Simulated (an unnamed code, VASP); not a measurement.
## One calculation of BaTl2B, two programs

INCAR

```
SYSTEM = BaTl2B
ALGO = Normal
EDIFF = 1E-7
EDIFFG = -0.04
ENCUT = 1230
GGA = PE
GGA_COMPAT = .False.
IBRION = 2
ISIF = 3
ISMEAR = 0
LASPH = .True.
LCHARG = .False.
LREAL = .False.
LWAVE = .False.
NELM = 120
NELMIN = 4
NSW = 90
PREC = Accurate
SIGMA = 0.1
```

Contents of KPOINTS:

```
k-points
0
Gamma
  6 6 1
  0 0 0
```

The input POSCAR:

```
BaTl2B
1.0
    3.6717019999      0.0000000000      0.0000000000
   -1.8358510000      3.1797872070      0.0000000000
    0.0000000000      0.0000000000     16.4327921675
Ba Tl B
2 4 2
Direct
    0.3333333333      0.6666666667      0.7500000000
    0.6666666667      0.3333333333      0.2500000000
    0.3333333333      0.6666666667      0.4140000000
    0.6666666667      0.3333333333      0.9140000000
    0.6666666667      0.3333333333      0.5860000000
    0.3333333333      0.6666666667      0.0860000000
    0.0000000000      0.0000000000      0.5000000000
    0.0000000000      0.0000000000      0.0000000000
```

Input for the unnamed code:

```yaml
crystal:
  lattice:
    - [3.6717019999, 0.0, 0.0]
    - [-1.835851, 3.179787207, 0.0]
    - [0.0, 0.0, 16.4327921675]
  atoms:
    - { symbol: Ba, position: [0.3333333333, 0.6666666667, 0.75] }
    - { symbol: Ba, position: [0.6666666667, 0.3333333333, 0.25] }
    - { symbol: Tl, position: [0.3333333333, 0.6666666667, 0.414] }
    - { symbol: Tl, position: [0.6666666667, 0.3333333333, 0.914] }
    - { symbol: Tl, position: [0.6666666667, 0.3333333333, 0.586] }
    - { symbol: Tl, position: [0.3333333333, 0.6666666667, 0.086] }
    - { symbol: B, position: [0.0, 0.0, 0.5] }
    - { symbol: B, position: [0.0, 0.0, 0.0] }
basis:
  ecutwfc: 420
kpoints:
  mp_grid: { grid: [6, 6, 1] }
hamiltonian:
  xc: pbe
scf:
  occupations: { method: gaussian, width: 0.1 }
  lower_state_search: "off"
output:
  forces: true
  stress: true
  eigenvalues: true
relax:
  adjacent_minimum: "off"
  f_tol: 0.04
  max_steps: 70
  cell: { stress_tol: 0.4 }
```

Alike in both runs: task relaxation of cell and atoms; functional PBE; k mesh 6 × 6 × 1; occupations gaussian, width 0.1 eV; no spin polarisation.

|  | VASP | unnamed code |
| --- | --- | --- |
| version | VASP 6.6.1 | unnamed code |
| potentials or method | VASP PAW PBE potentials, release 64 (Ba_sv, Tl_d, B_h) | scalar-relativistic, plane waves, PAW |
| plane-wave cutoff (eV) | 1230 | 420 |
| valence electrons in the cell | 78 | 78 |

```csv
,VASP,unnamed code,unnamed code less VASP
"gap on the k mesh at the Fermi level, each at its own relaxed structure (eV)",none,none,-
relaxed volume (Å³/atom),28.51,28.20,-0.308
relaxed length of the cell vector where the two differ most in proportion (Å),4.514,4.493,-0.0214
```

A gap of «none» marks a metal or a gap that the smearing closes.

The k mesh is coarse, so the values compare programs but aren't converged. Neither program's run includes spin-orbit coupling. Noted on VASP's run: the volume moved by over 15 %.

Run times:

- unnamed code: 38 s of wall time on 1 thread of an Intel Xeon 6975P-C (Granite Rapids), started by `dft run input.yaml --threads 1 --pin off --max-ram 2560MiB --backend cpu --events-out ev --progress --plain --runs-dir out`.

Each run was timed once on a shared host, so it is rough. The unnamed code's time covers its whole relaxation, of 14 steps. The unnamed code was a development build. These times show the scale of the cost.
